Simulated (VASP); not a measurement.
# CF4: single point with PBE+D3(BJ)

System: CF4, in a box.

```
CELL_PARAMETERS angstrom
12.54301 0.00000 0.00000
0.00000 13.04301 0.00000
0.00000 0.00000 13.54301
ATOMIC_POSITIONS crystal
C 0.50293 0.50493 0.50080
F 0.41501 0.47224 0.45478
F 0.48136 0.52085 0.59621
F 0.57946 0.43414 0.49258
F 0.53590 0.59249 0.45961
```

- Program: VASP 6.6.1
- Task: single point
- Functional: PBE
- Dispersion: D3(BJ)
- Potentials or basis: VASP PAW PBE potentials, release 64 (C, F)
- Cutoff: 520 eV
- k mesh: 1 × 1 × 1
- Occupations: gaussian, width 0.005 eV
- Spin: no spin polarisation

```
Largest force                   : 0.442 eV/Å
Gap between the frontier levels : 9.92 eV
Dispersion energy per atom      : -0.010 eV
```

Forces on the atoms (eV/Å):
```
C    0.000 -0.001  0.000
F   -0.364 -0.141 -0.206
F   -0.089  0.069  0.427
F    0.317 -0.304 -0.037
F    0.137  0.377 -0.184
```

Levels at points of the mesh, in eV from the valence-band top:
```csv
k point,band 13,band 14,band 15,band 16,band 17,band 18,band 19,band 20
"(0.00, 0.00, 0.00)",-1.23,0.00,0.00,0.00,9.92,10.76,10.92,10.96
```

Run time: 5 min on 1 thread of Intel Xeon 8481C, on a shared host, peak memory 1.6 GiB.
